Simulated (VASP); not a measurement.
# BaMnGe (P4/nmm) in VASP: single point with PBE

Aim: the single point of BaMnGe with PBE.

Everything below comes from runs of VASP 6.6.1. Logs are shortened: lines on timing, memory, paths and dates and some standing lists are left out, and cuts for length are marked.

## 1. The cell of the first run

The structure is tetragonal, space group P4/nmm (No. 129). The conventional cell has a = 4.500 Å, b = 4.500 Å, c = 7.920 Å, α = 90.00°, β = 90.00°, γ = 90.00°. Ba (site symmetry 4mm) has 6 Ge at 3.37 to 4.14 Å and 4 Mn at 3.46 Å and 8 Ba at 4.15 to 4.50 Å within 4.6 Å. Within 3.6 Å of Mn (site symmetry -4m2) lie 4 Ge at 2.71 Å and 4 Mn at 3.18 Å and 4 Ba at 3.46 Å. Ge (site symmetry 4mm) has 4 Mn at 2.71 Å and 4 Ba at 3.37 Å within 3.6 Å.

## 2. Single point, PBE, collinear spin, ferromagnetic start

Contents of INCAR:

```
PREC = Accurate ; ENCUT = 500
EDIFF = 1E-6 ; ISMEAR = 0
SIGMA = 0.1 ; LREAL = False
LASPH = True ; NELM = 200
ALGO = Normal ; ISIF = 2
LWAVE = False ; LCHARG = True
ISPIN = 2 ; MAGMOM = 0 0 4 4 0 0
LORBIT = 11 ; LMAXMIX = 4
GGA = PE ; LELF = True
LVHAR = True ; NBANDS = 50
GGA_COMPAT = False
```

Contents of KPOINTS:

```
regular mesh
0
Gamma
  4 4 2
```

Contents of POSCAR:

```
BaMnGe
1.0
    4.5000000000      0.0000000000      0.0000000000
    0.0000000000      4.5000000000      0.0000000000
    0.0000000000      0.0000000000      7.9200000000
Ba Mn Ge
2 2 2
Direct
    0.5000000000      0.0000000000      0.6680000000
    0.0000000000      0.5000000000      0.3320000000
    0.0000000000      0.0000000000      0.0000000000
    0.5000000000      0.5000000000      0.0000000000
    0.5000000000      0.0000000000      0.1905000000
    0.0000000000      0.5000000000      0.8095000000
```

Potentials or basis: VASP PAW PBE potentials, release 64 (Ba_sv, Mn_pv, Ge_d).

Run with:

```
$ cat potpaw_PBE.64/Ba_sv/POTCAR potpaw_PBE.64/Mn_pv/POTCAR potpaw_PBE.64/Ge_d/POTCAR > POTCAR
$ mpirun -np 1 vasp_std > vasp.out
```

OUTCAR:

```text
PREC = Accurate
   ENCUT = 500
   EDIFF = 1E-6
   ISMEAR = 0
   LREAL = False
   LASPH = True
   NELM = 200
   ISIF = 2
   ISPIN = 2
   LORBIT = 11
   GGA = PE

 ion  position               nearest neighbor table
   1  0.500  0.000  0.668-   6 3.37   6 3.37   6 3.37   6 3.37   4 3.46   3 3.46   3 3.46   4 3.46
                             5 3.78   2 4.15   2 4.15   2 4.15   2 4.15
   2  0.000  0.500  0.332-   5 3.37   5 3.37   5 3.37   5 3.37   4 3.46   4 3.46   3 3.46   3 3.46
                             6 3.78   1 4.15   1 4.15   1 4.15   1 4.15
   3  0.000  0.000  0.000-   5 2.71   6 2.71   6 2.71   5 2.71   2 3.46   1 3.46   1 3.46   2 3.46

   4  0.500  0.500  0.000-   5 2.71   6 2.71   5 2.71   6 2.71   1 3.46   1 3.46   2 3.46   2 3.46

   5  0.500  0.000  0.191-   3 2.71   4 2.71   4 2.71   3 2.71   2 3.37   2 3.37   2 3.37   2 3.37
                             1 3.78
   6  0.000  0.500  0.809-   3 2.71   4 2.71   3 2.71   4 2.71   1 3.37   1 3.37   1 3.37   1 3.37
                             2 3.78

  LATTYP: Found a simple tetragonal cell.
 ALAT       =     4.5000000000
 C/A-ratio  =     1.7600000000

  Lattice vectors:

 A1 = (   4.5000000000,   0.0000000000,   0.0000000000)
 A2 = (   0.0000000000,   4.5000000000,   0.0000000000)
 A3 = (   0.0000000000,   0.0000000000,   7.9200000000)

Analysis of symmetry for initial positions (statically):
=====================================================================
 Subroutine PRICEL returns:
 Original cell was already a primitive cell.

 Routine SETGRP: Setting up the symmetry group for a
 simple tetragonal supercell.

 Subroutine GETGRP returns: Found 16 space group operations
 (whereof  8 operations were pure point group operations)
 out of a pool of 16 trial point group operations.

The static configuration has the point symmetry D_2d.
 The point group associated with its full space group is D_4h.

Analysis of symmetry for dynamics (positions and initial velocities):
=====================================================================
 Subroutine PRICEL returns:
 Original cell was already a primitive cell.

 Routine SETGRP: Setting up the symmetry group for a
 simple tetragonal supercell.

 Subroutine GETGRP returns: Found 16 space group operations
 (whereof  8 operations were pure point group operations)
 out of a pool of 16 trial point group operations.

The dynamic configuration has the point symmetry D_2d.
 The point group associated with its full space group is D_4h.

Analysis of structural, dynamic, and magnetic symmetry:
=====================================================================
 Subroutine PRICEL returns:
 Original cell was already a primitive cell.

 Routine SETGRP: Setting up the symmetry group for a
 simple tetragonal supercell.

 Subroutine GETGRP returns: Found 16 space group operations
 (whereof  8 operations were pure point group operations)
 out of a pool of 16 trial point group operations.

The overall configuration has the point symmetry D_2d.
 The point group associated with its full space group is D_4h.

 Subroutine INISYM returns: Found 16 space group operations
 (whereof  8 operations are pure point group operations),
 and found     1 'primitive' translations

----------------------------------------------------------------------------------------

                                     Primitive cell

  volume of cell :     160.3800

  direct lattice vectors                    reciprocal lattice vectors
     4.500000000  0.000000000  0.000000000     0.222222222  0.000000000  0.000000000
     0.000000000  4.500000000  0.000000000     0.000000000  0.222222222  0.000000000
     0.000000000  0.000000000  7.920000000     0.000000000  0.000000000  0.126262626

  length of vectors
     4.500000000  4.500000000  7.920000000     0.222222222  0.222222222  0.126262626

  position of ions in fractional coordinates (direct lattice)
     0.500000000  0.000000000  0.668000000
     0.000000000  0.500000000  0.332000000
     0.000000000  0.000000000  0.000000000
     0.500000000  0.500000000  0.000000000
     0.500000000  0.000000000  0.190500000
     0.000000000  0.500000000  0.809500000

  ion indices of the primitive-cell ions
   primitive index   ion index
                 1           1
                 2           2
                 3           3
                 4           4
                 5           5
                 6           6

----------------------------------------------------------------------------------------

 KPOINTS: regular mesh

Automatic generation of k-mesh.
 Grid dimensions read from file:
 generate k-points for:    4    4    2

 Generating k-lattice:

  Cartesian coordinates                     Fractional coordinates (reciprocal lattice)
     0.055555556  0.000000000  0.000000000     0.250000000  0.000000000  0.000000000
     0.000000000  0.055555556  0.000000000     0.000000000  0.250000000  0.000000000
     0.000000000  0.000000000  0.063131313     0.000000000  0.000000000  0.500000000

  Length of vectors
     0.055555556  0.055555556  0.063131313

  Shift w.r.t. Gamma in fractional coordinates (k-lattice)
     0.000000000  0.000000000  0.000000000

 Subroutine IBZKPT returns following result:
 ===========================================

 Found     12 irreducible k-points:

 Following reciprocal coordinates:
            Coordinates               Weight
  0.000000  0.000000  0.000000      1.000000
  0.250000  0.000000  0.000000      4.000000
  0.500000  0.000000  0.000000      2.000000
  0.250000  0.250000  0.000000      4.000000
  0.500000  0.250000  0.000000      4.000000
  0.500000  0.500000  0.000000      1.000000
  0.000000  0.000000  0.500000      1.000000
  0.250000  0.000000  0.500000      4.000000
  0.500000  0.000000  0.500000      2.000000
  0.250000  0.250000  0.500000      4.000000
  0.500000  0.250000  0.500000      4.000000
  0.500000  0.500000  0.500000      1.000000
   k-points           NKPTS =     12   k-points in BZ     NKDIM =     12   number of bands    NBANDS=     50
   number of dos      NEDOS =    301   number of ions     NIONS =      6
   total plane-waves  NPLWV =  77760
   dimension x,y,z NGX =    36 NGY =   36 NGZ =   60
   dimension x,y,z NGXF=    72 NGYF=   72 NGZF=  120
   ions per type =               2   2   2
   NGX,Y,Z   is equivalent  to a cutoff of  13.30, 13.30, 12.59 a.u.
   NGXF,Y,Z  is equivalent  to a cutoff of  26.60, 26.60, 25.19 a.u.
 SYSTEM =  unknown system
   PREC   = accura    normal or accurate (medium, high low for compatibility)
   ISTART =      0    job   : 0-new  1-cont  2-samecut
   ICHARG =      2    charge: 1-file 2-atom 10-const
   ISPIN  =      2    spin polarized calculation?
   LNONCOLLINEAR =      F non collinear calculations
   LSORBIT =      F    spin-orbit coupling
   LASPH  =      T    aspherical Exc in radial PAW
   ENCUT  =  500.0 eV  36.75 Ry    6.06 a.u.   8.20  8.20 14.44*2*pi/ulx,y,z
   NELM   =    200;   NELMIN=  2; NELMDL= -5     # of ELM steps
   EDIFF  = 0.1E-05   stopping-criterion for ELM
   LREAL  =      F    real-space projection
   EDIFFG = 0.1E-04   stopping-criterion for IOM
   NSW    =      0    number of steps for IOM
   IBRION =     -1    ionic relax: 0-MD 1-quasi-New 2-CG
   NFREE  =      0    steps in history (QN), initial steepest desc. (CG)
   ISIF   =      2    stress and relaxation
   ISYM   =      2    0-nonsym 1-usesym 2-fastsym
   POTIM  = 0.5000    time-step for ionic-motion
   TEBEG  =    0.0;   TEEND  =   0.0 temperature during run
   PSTRESS=    0.0 pullay stress
   NELECT =      74.0000    total number of electrons
   NUPDOWN=      -1.0000    fix difference up-down
   EMIN   =  10.00;   EMAX   =-10.00  energy-range for DOS
   EFERMI =   0.00;   METHOD = LEGACY
   ISMEAR =     0;   SIGMA  =   0.10  broadening in eV -4-tet -1-fermi 0-gaus
   EFERMI_NEDOS =   21; number of points for ismear=-14 and -15
   IALGO  =     38    algorithm
   IMIX   =      4    mixing-type and parameters
     AMIX     =   0.40;   BMIX     =  1.00
     AMIX_MAG =   1.60;   BMIX_MAG =  1.00
  volume/ion in A,a.u.               =      26.73       180.38
  Fermi-wavevector in a.u.,A,eV,Ry     =   1.265033  2.390567 21.773534  1.600310
  Thomas-Fermi vector in A             =   2.398308
   LORBIT       =     11    0 simple, 1 ext, 2 COOP (PROOUT), +10 PAW based schemes
   GGA     = PE    functional components
   LHFCALC =     F    Hartree Fock is set to
   AEXX    =    0.0000 exact exchange contribution
   IVDW    =     0    specifies the selected vdW correction
   LEPSILON=     F    determine dielectric tensor
   LRPA    =     F    only Hartree local field effects (RPA)
 spin polarized calculation
 Gauss-broadening in eV      SIGMA  =   0.10
  energy-cutoff  :      500.00
  volume of cell :      160.38
 maximum number of plane-waves:      4089
 NGX is ok and might be reduce to    36

 number of electron      74.0000008 magnetization       8.7363066

 Free energy of the ion-electron system (eV)
  ---------------------------------------------------
  ext. energy  EPLUGINS =         0.00000000
  ---------------------------------------------------
  free energy    TOTEN  =       -32.01957179 eV

  energy without entropy =      -31.99806483  energy(sigma->0) =      -32.00881831

 E-fermi :   4.3251     XC(G=0):  -9.7340

 val. band max:        4.3203940296   @ k =   0.0000   0.0000   0.5000
 cond. band min:       4.3311769031   @ k =   0.2500   0.0000   0.5000
 fundamental gap:      0.0107828736
 Fermi energy:         4.3251485603

 spin component 1

 k-point     1 :       0.0000    0.0000    0.0000
  band No.  band energies     occupation
      1     -45.8642      1.00000
      2     -45.8596      1.00000
      3     -45.7282      1.00000
      4     -45.7282      1.00000
      5     -45.7049      1.00000
      6     -45.7049      1.00000
[... 41 lines left out ...]
     48       7.4811      0.00000
     49       7.6212      0.00000

 k-point     2 :       0.2500    0.0000    0.0000
  band No.  band energies     occupation
      1     -45.8635      1.00000
      2     -45.8603      1.00000
      3     -45.7249      1.00000
      4     -45.7248      1.00000
      5     -45.7084      1.00000
      6     -45.7083      1.00000
[... 512 lines left out ...]
 k-point    12 :       0.5000    0.5000    0.5000
  band No.  band energies     occupation
      1     -45.8619      1.00000
      2     -45.8619      1.00000
      3     -45.7307      1.00000
      4     -45.7307      1.00000
      5     -45.7029      1.00000
      6     -45.7029      1.00000
[... 41 lines left out ...]
     48       8.8587      0.00000
     49       9.3953      0.00000
 Fermi energy:         4.3251485603

 spin component 2

 k-point     1 :       0.0000    0.0000    0.0000
  band No.  band energies     occupation
      1     -41.7503      1.00000
      2     -41.7443      1.00000
      3     -41.6725      1.00000
      4     -41.6725      1.00000
      5     -41.6441      1.00000
      6     -41.6441      1.00000
[... 41 lines left out ...]
     48       7.7690      0.00000
     49       8.6720      0.00000

 k-point     2 :       0.2500    0.0000    0.0000
  band No.  band energies     occupation
      1     -41.7493      1.00000
      2     -41.7452      1.00000
      3     -41.6685      1.00000
      4     -41.6683      1.00000
      5     -41.6485      1.00000
      6     -41.6482      1.00000
[... 512 lines left out ...]
 k-point    12 :       0.5000    0.5000    0.5000
  band No.  band energies     occupation
      1     -41.7472      1.00000
      2     -41.7472      1.00000
      3     -41.6758      1.00000
      4     -41.6758      1.00000
      5     -41.6415      1.00000
      6     -41.6415      1.00000
[... 41 lines left out ...]
     48       9.4953      0.00000
     49       9.6859      0.00000
 [bands above 49 left out]

------------------------ aborting loop because EDIFF is reached ----------------------------------------

  FORCE on cell =-STRESS in cart. coord.  units (eV):
  Direction    XX          YY          ZZ          XY          YZ          ZX
  --------------------------------------------------------------------------------------
  -------------------------------------------------------------------------------------
  Total        0.4807455      0.4807455     -0.4201758      0.0000000      0.0000000      0.0000000
  in kB        4.8025914      4.8025914     -4.1975064      0.0000000      0.0000000      0.0000000
  external PRESSURE =       1.8025588 kB  Pullay stress =       0.0000000 kB

 VOLUME and BASIS-vectors are now :
 -----------------------------------------------------------------------------
  energy-cutoff  :      500.00
  volume of cell :      160.38
      direct lattice vectors                 reciprocal lattice vectors
     4.500000000  0.000000000  0.000000000     0.222222222  0.000000000  0.000000000
     0.000000000  4.500000000  0.000000000     0.000000000  0.222222222  0.000000000
     0.000000000  0.000000000  7.920000000     0.000000000  0.000000000  0.126262626

 POSITION                                       TOTAL-FORCE (eV/Angst)
 -----------------------------------------------------------------------------------
      2.25000      0.00000      5.29056         0.000000      0.000000     -0.030084
      0.00000      2.25000      2.62944         0.000000     -0.000000      0.030084
      0.00000      0.00000      0.00000         0.000000     -0.000000      0.000000
      2.25000      2.25000      0.00000         0.000000     -0.000000      0.000000
      2.25000      0.00000      1.50876         0.000000     -0.000000     -0.624480
      0.00000      2.25000      6.41124         0.000000      0.000000      0.624480
 -----------------------------------------------------------------------------------
    total drift:                                0.000000      0.000000      0.000000

  FREE ENERGIE OF THE ION-ELECTRON SYSTEM (eV)
  ---------------------------------------------------
  free  energy   TOTEN  =       -32.0195717944 eV

  energy  without entropy=      -31.9980648255  energy(sigma->0) =      -32.00881831

 total charge

# of ion       s       p       d       tot
------------------------------------------
    1        2.032   5.567   0.405   8.004
    2        2.032   5.567   0.405   8.004
    3        0.290   6.202   4.914  11.406
    4        0.290   6.202   4.914  11.406
    5        1.132   1.231   9.982  12.345
    6        1.132   1.231   9.982  12.345
--------------------------------------------------
tot          6.907  26.000  30.602  63.510

 magnetization (x)

# of ion       s       p       d       tot
------------------------------------------
    1        0.002   0.012   0.074   0.087
    2        0.002   0.012   0.074   0.087
    3        0.042   0.047   3.792   3.881
    4        0.042   0.047   3.792   3.881
    5       -0.003  -0.080   0.013  -0.070
    6       -0.003  -0.080   0.013  -0.070
--------------------------------------------------
tot          0.081  -0.042   7.757   7.796
```

It took 3.5 min on 1 thread of Intel Xeon 8481C, shared host; peak memory 0.41 GiB.

What came out:

| Quantity | Value |
| --- | --- |
| Free energy | -32.0196 eV |
| Pressure | 0.2 GPa |
| Largest force | 0.624 eV/Å |
| Net moment | 8.74 μB per cell |
| Site moments | Ba +0.09; Mn +3.88; Ge -0.07 μB |
| Valence electrons inside the program's atomic spheres | Ba 8.00; Mn 11.41; Ge 12.35 |

Forces in eV/Å, atoms in the order of the input:
```
Ba   0.000  0.000 -0.030
Ba   0.000  0.000  0.030
Mn   0.000  0.000  0.000
Mn   0.000  0.000  0.000
Ge   0.000  0.000 -0.624
Ge   0.000  0.000  0.624
```

Caveat: the k points lie up to 0.40 Å⁻¹ apart; spin-orbit coupling is left out, which moves the levels of the heavy elements.
